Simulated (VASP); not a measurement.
Here is a VASP 6.6.1 calculation.

POSCAR

```
SiC
1.0
    0.0000000000      2.1781606942      2.1781606942
    2.1781606942      0.0000000000      2.1781606942
    2.1781606942      2.1781606942      0.0000000000
Si C
1 1
Direct
    0.0000000000      0.0000000000      0.0000000000
    0.2500000000      0.2500000000      0.2500000000
```

INCAR.step1

```
  ALGO = Normal
  EDIFF = 1E-5
  ENCUT = 660
  GGA = PE
  GGA_COMPAT = F
  ISMEAR = -1
  LASPH = T
  LCHARG = F
  LREAL = F
  LWAVE = T
  NBANDS = 11
  NELM = 120
  PREC = Accurate
  SIGMA = 0.1
```

INCAR.step2

```
  ALGO = Normal
  EDIFF = 1E-6
  ENCUT = 660
  GGA_COMPAT = F
  ISIF = 2
  ISMEAR = -1
  ISTART = 1
  LASPH = T
  LCHARG = F
  LMIXTAU = T
  LREAL = F
  LWAVE = F
  METAGGA = R2SCAN
  NBANDS = 11
  NELM = 120
  PREC = Accurate
  SIGMA = 0.1
```

The input KPOINTS:

```
k-points
0
Gamma
  15 15 15
```

Potentials or basis: VASP PAW PBE potentials, release 64 (Si, C).

Command:

```sh
$ cat potpaw_PBE.64/Si/POTCAR potpaw_PBE.64/C/POTCAR > POTCAR
$ cp INCAR.step1 INCAR
$ mpirun -np 1 vasp_std > vasp.out
$ cp INCAR.step2 INCAR
$ mpirun -np 1 vasp_std > vasp.out
```

Q: Estimate the pressure.

A: -0.4 GPa.

Q: Predict the band gap on the k mesh.

A: 1.78 eV (least direct gap 5.09 eV).

Caveat: the PAW data sets were made with another functional, which shifts forces and pressure a little; an odd mesh through Γ misses points on the zone boundary, where band edges can lie.

The r2SCAN single point behind this (2 atoms in its input) took 1.8 min of wall time on one MPI rank of Intel Xeon 8481C. The host was shared with other jobs, which can slow a run.
